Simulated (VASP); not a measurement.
# Li14Ta17O48 (a cell with a defect) in VASP: notebook, part 2 of 2

VASP 6.6.1.

## 3. Single point, PBE

Input file INCAR:

```
SYSTEM = Li14Ta17O48
PREC = Accurate
ENCUT = 650
EDIFF = 1E-6
ISMEAR = 0
SIGMA = 0.02
LREAL = Auto
LASPH = .TRUE.
NELM = 120
ALGO = Normal
ISIF = 2
LWAVE = .FALSE.
LCHARG = .TRUE.
GGA = PE
LELF = .TRUE.
LVHAR = .TRUE.
NELECT = 514.0
NBANDS = 304
GGA_COMPAT = .FALSE.
```

Input file KPOINTS:

```
regular mesh
0
G
  1 1 1
  0 0 0
```

Input file POSCAR:

```
Li14Ta17O48
1.0
    5.1540000000      2.9756632874      9.1886666666
   -5.1540000000      2.9756632874      9.1886666666
    0.0000000000     -5.9513265748      9.1886666666
Ta Li O
17 14 48
Direct
    0.1445429979      0.1441677553      0.1471266915
    0.0051377441     -0.0061278749      0.0026040755
   -0.0073234062     -0.0114394326      0.5212147360
   -0.0137861992      0.5150405374     -0.0053739058
   -0.0024117065      0.5091018751      0.4928730252
    0.5197803225     -0.0041238296     -0.0139839252
    0.5000807252     -0.0043094572      0.5077772700
    0.5061953095      0.4991054763     -0.0054524581
    0.5008019314      0.5017249039      0.5048026286
    0.2612309129      0.2494451155      0.2561474136
    0.2441272656      0.2626185346      0.7361311497
    0.2631632944      0.7323136630      0.2437633387
    0.2590691171      0.7506079219      0.7474254423
    0.7347479928      0.2467336350      0.2612066113
    0.7470635243      0.2567274746      0.7535424191
    0.7492274582      0.7537874117      0.2523785495
    0.7498133307      0.7471142620      0.7482593042
    0.1273342816      0.1418888023      0.6485307433
    0.1338408201      0.5821025586      0.0836252929
    0.1534354538      0.6365276152      0.6350468346
    0.6491691498      0.1363717109      0.1372789898
    0.6375615890      0.1519224738      0.6384325736
    0.6321159765      0.6415430235      0.1525794822
    0.6436422144      0.6392923890      0.6379395168
    0.3935408881      0.3932271512      0.3950066831
    0.3925001904      0.8842642571      0.3879993921
    0.3899994343      0.8889701367      0.8922924547
    0.8896655663      0.3863879179      0.3942138742
    0.8878286732      0.3785764419      0.8836767974
    0.8924862455      0.8944536495      0.3841046889
    0.8970263896      0.8981975189      0.8965261459
    0.0627969640      0.1743035609      0.3549753657
    0.0617198631      0.1804590948      0.8587204835
    0.0561165920      0.6888253619      0.3676102119
    0.0637415397      0.6779014155      0.8767992562
    0.5539763558      0.1856065459      0.3639230114
    0.5648357440      0.1797400902      0.8587382847
    0.5614680373      0.6835867800      0.3577731593
    0.5596081314      0.6863359157      0.8634182471
    0.3525291583      0.0636556620      0.1780997694
    0.3687634946      0.0562297344      0.6867011409
    0.3716646750      0.5506041395      0.1870995379
    0.3574782137      0.5698517100      0.6759675442
    0.8621517959      0.0573238953      0.1820844554
    0.8647470763      0.0556227069      0.6893178392
    0.8649998270      0.5552371184      0.1856706944
    0.8644037146      0.5582942850      0.6828442626
    0.1673980831      0.3517828328      0.0741954899
    0.1848538324      0.3645305883      0.5538076275
    0.1871924616      0.8673707697      0.0565290927
    0.1853854070      0.8647232029      0.5560430262
    0.6878978995      0.3632477249      0.0570458434
    0.6841753057      0.3598780609      0.5593454218
    0.6884559239      0.8620364439      0.0557257633
    0.6886747438      0.8638837077      0.5554929887
    0.1129275203      0.4334032673      0.3045657879
    0.1094300751      0.4343658531      0.8096977235
    0.1145122275      0.9464126931      0.2937480098
    0.1126878664      0.9335365276      0.8055796400
    0.6154984049      0.4323369768      0.3075876031
    0.6205818474      0.4408183628      0.8047228762
    0.6101099133      0.9374236502      0.3062029597
    0.6119999105      0.9363359602      0.8042687873
    0.4374582655      0.3069181026      0.1173013146
    0.4318373485      0.3098138715      0.6117821399
    0.4312684510      0.8125631735      0.1119516955
    0.4425884424      0.8065174296      0.6085743137
    0.9464897173      0.2904381069      0.1140966988
    0.9326413165      0.3113450417      0.6085052619
    0.9343491919      0.8064683227      0.1090084304
    0.9388867607      0.8020002647      0.6156315845
    0.3043684412      0.1109703038      0.4419988085
    0.2926919778      0.1180567430      0.9459726026
    0.3096989765      0.6133202415      0.4316048478
    0.3156500663      0.6215090108      0.9288436436
    0.8112545268      0.1101057103      0.4324099509
    0.8084005149      0.1148434718      0.9323099929
    0.8072552374      0.6154847679      0.4349966631
    0.8016712235      0.6136669550      0.9389138349
```

Potentials or basis: VASP PAW PBE potentials, release 64 (Ta_pv, Li_sv, O).

The run is started by

```bash
> cat potpaw_PBE.64/Ta_pv/POTCAR potpaw_PBE.64/Li_sv/POTCAR potpaw_PBE.64/O/POTCAR > POTCAR
> mpirun -np 1 vasp_gam > vasp.out
```

Run time: 52 min. Hardware: 1 thread of Intel Xeon 8259CL, shared host; peak memory 1.6 GiB.

The run converged. Its results:

| Quantity | Value |
| --- | --- |
| Free energy | -692.4827 eV |
| Largest force | 0.849 eV/Å |

Forces in eV/Å, atoms in the order of the input:
```
Ta  -0.001  0.011  0.048
Ta  -0.017  0.034 -0.102
Ta   0.000  0.123 -0.102
Ta   0.097 -0.014 -0.073
Ta   0.037 -0.029 -0.062
Ta  -0.077 -0.093 -0.094
Ta  -0.023  0.041 -0.099
Ta   0.008 -0.018 -0.062
Ta   0.024  0.045 -0.122
Ta  -0.005  0.069 -0.162
Ta   0.064 -0.070 -0.027
Ta  -0.104  0.004 -0.012
Ta   0.022 -0.014 -0.113
Ta   0.077  0.080 -0.045
Ta   0.018  0.023 -0.124
Ta   0.016  0.000 -0.105
Ta   0.003  0.008 -0.017
Li   0.026  0.016 -0.028
Li  -0.680 -0.372  0.348
Li  -0.006  0.013 -0.002
Li   0.011  0.004  0.002
Li   0.013  0.009 -0.002
Li   0.012  0.015 -0.007
Li   0.001  0.013  0.012
Li   0.001  0.007 -0.006
Li  -0.019 -0.003  0.000
Li   0.006  0.001  0.007
Li   0.017  0.002 -0.009
Li  -0.002 -0.004  0.017
Li   0.000 -0.009  0.006
Li   0.010  0.012 -0.009
O   -0.030 -0.008  0.035
O   -0.027  0.035  0.008
O   -0.035  0.051  0.032
O   -0.091  0.103  0.056
O   -0.040 -0.012 -0.007
O   -0.043  0.100  0.055
O   -0.023  0.055  0.019
O   -0.041  0.023 -0.007
O    0.048 -0.007  0.024
O   -0.033 -0.071  0.025
O    0.042 -0.020 -0.042
O   -0.043 -0.066  0.011
O   -0.028 -0.056  0.013
O   -0.067 -0.099  0.082
O   -0.004 -0.050  0.054
O   -0.005 -0.051  0.015
O   -0.003  0.042  0.074
O    0.028  0.041 -0.017
O    0.081  0.014  0.026
O    0.106 -0.007  0.042
O    0.043  0.016  0.013
O    0.086  0.009  0.031
O    0.107  0.004  0.066
O    0.058  0.006  0.008
O   -0.089  0.056  0.059
O   -0.053  0.020  0.028
O    0.043 -0.058 -0.046
O   -0.031 -0.001  0.025
O   -0.090  0.012  0.047
O   -0.056  0.035  0.023
O   -0.059  0.009  0.044
O   -0.025  0.036 -0.019
O    0.168  0.081  0.107
O    0.058  0.064  0.031
O    0.040  0.055  0.025
O    0.048  0.009  0.017
O   -0.054  0.011 -0.042
O    0.048  0.069  0.013
O    0.108  0.051  0.011
O    0.036  0.005 -0.027
O    0.058 -0.076  0.031
O    0.035  0.057 -0.032
O    0.046 -0.061  0.028
O    0.057 -0.136 -0.039
O    0.032 -0.046  0.026
O    0.061 -0.063  0.022
O    0.027 -0.053  0.013
O   -0.022 -0.030 -0.018
```

Levels at points of the mesh, in eV from the Fermi level:
```csv
k point,band 253,band 254,band 255,band 256,band 257,band 258,band 259,band 260,band 261,band 262
"(0.00, 0.00, 0.00)",-0.35,-0.32,-0.30,-0.26,-0.22,3.45,3.50,3.57,3.65,3.69
```

Caveat: the k points lie up to 0.74 Å⁻¹ apart; the cell carries a net charge on a neutralising background, which shifts energy and pressure; the cell is charged against a uniform background, so pressure and absolute levels hang on convention; spin-orbit coupling is left out, which moves the levels of the heavy elements.
